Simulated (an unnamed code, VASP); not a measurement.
**Fe3W in VASP and in the unnamed code**

```
Fe W
1.0
     3.63358    0.00000    0.00000
     0.00000    3.63358    0.00000
     0.00000    0.00000    3.63358
Fe W
3 1
Direct
  0.00000 0.50000 0.50000
  0.50000 0.00000 0.47248
  0.50000 0.50000 0.00000
  0.00000 0.00000 0.00000
```

Alike in both runs: task single point; functional LDA; k mesh 6 × 6 × 6; occupations fermi-dirac, width 0.05 eV; collinear spin.

```csv
,VASP,unnamed code
version,VASP 6.6.1,unnamed code
potentials or method,"VASP PAW LDA potentials, release 64 (Fe, W_sv), cutoff 520 eV","plane waves, PAW"
valence electrons in the cell,38,62
```

The unnamed code gave:

| Item | Value |
| --- | --- |
| rms of the force components (eV/Å) | 0.238 |
| net moment per atom (μB) | 0.40 |
| size of the moment on the site where the two differ most (μB) | 0.66 |

Question: What did VASP give for the same quantities?

Answer: rms of the force components (eV/Å): 0.236; net moment per atom (μB): 0.35; size of the moment on the site where the two differ most (μB): 0.57.

LDA's correlation is that of Perdew and Zunger in VASP and of Perdew and Wang (1992) in the unnamed code. Site moments also hang on the region over which each program counts them. Atom by atom the forces differ by 0.004 eV/Å (rms over components). VASP's potentials hold 38 valence electrons a cell and the unnamed code's 62, so a difference there can come from the potentials and not from the codes.

Spin-orbit coupling is off throughout.
